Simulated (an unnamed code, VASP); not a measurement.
# Two plane-wave programs on Hf5S3

```
CELL_PARAMETERS angstrom
3.35955 0.00000 0.00000
-1.67977 2.90945 0.00000
0.00000 0.00000 15.48187
ATOMIC_POSITIONS crystal
Hf 0.00000 0.00000 0.22852
Hf 0.00000 0.00000 0.77148
Hf 0.00000 0.00000 0.00000
Hf 0.33333 0.66667 0.38545
Hf 0.33333 0.66667 0.61455
S 0.33333 0.66667 0.11196
S 0.33333 0.66667 0.88804
S 0.66667 0.33333 0.50000
```

Alike in both runs: functional PBE; k mesh 5 × 5 × 1; occupations gaussian, width 0.2 eV; no spin polarisation.

The unnamed code relaxed the structure, and its values are those at the end. VASP's run is a single point on that final structure, the one shown.

|  | VASP | unnamed code |
| --- | --- | --- |
| version | VASP 6.6.1 | unnamed code |
| potentials or method | VASP PAW PBE potentials, release 64 (Hf_pv, S) | scalar-relativistic, plane waves, PAW |
| plane-wave cutoff (eV) | 520 | 420 |
| valence electrons in the cell | 68 | 148 |

```tsv
	VASP	unnamed code	unnamed code less VASP
gap on the k mesh at the Fermi level (eV)	none	none	-
pressure (GPa)	-0.6	0.0	+0.65
rms of the force components (eV/Å)	0.014	0.011	-0.0030
```

A gap of «none» marks a metal or a gap that the smearing closes. VASP's potentials hold 68 valence electrons a cell and the unnamed code's 148, so a difference there can come from the potentials and not from the codes.

The k mesh is coarse, so the values compare programs but aren't converged. Neither program's run includes spin-orbit coupling.

Run times:

|  | unnamed code | VASP |
| --- | --- | --- |
| wall time | 78 s | not given |
| run on | 1 thread | 1 core |
| processor | Intel Xeon at 2.5 GHz (Skylake/Cascade Lake) | Intel Xeon Platinum 8488C (Sapphire Rapids) |
| launch command | `dft run input.yaml --threads 1 --pin off --max-ram 2560MiB --backend cpu --events-out ev --progress --plain --runs-dir out` | `mpirun -np 1 vasp_std > vasp.out` |

Each run was timed once on a shared host, so it is rough. The unnamed code's time covers its whole relaxation, of 5 steps. The unnamed code was a development build. These times show the scale of the cost.
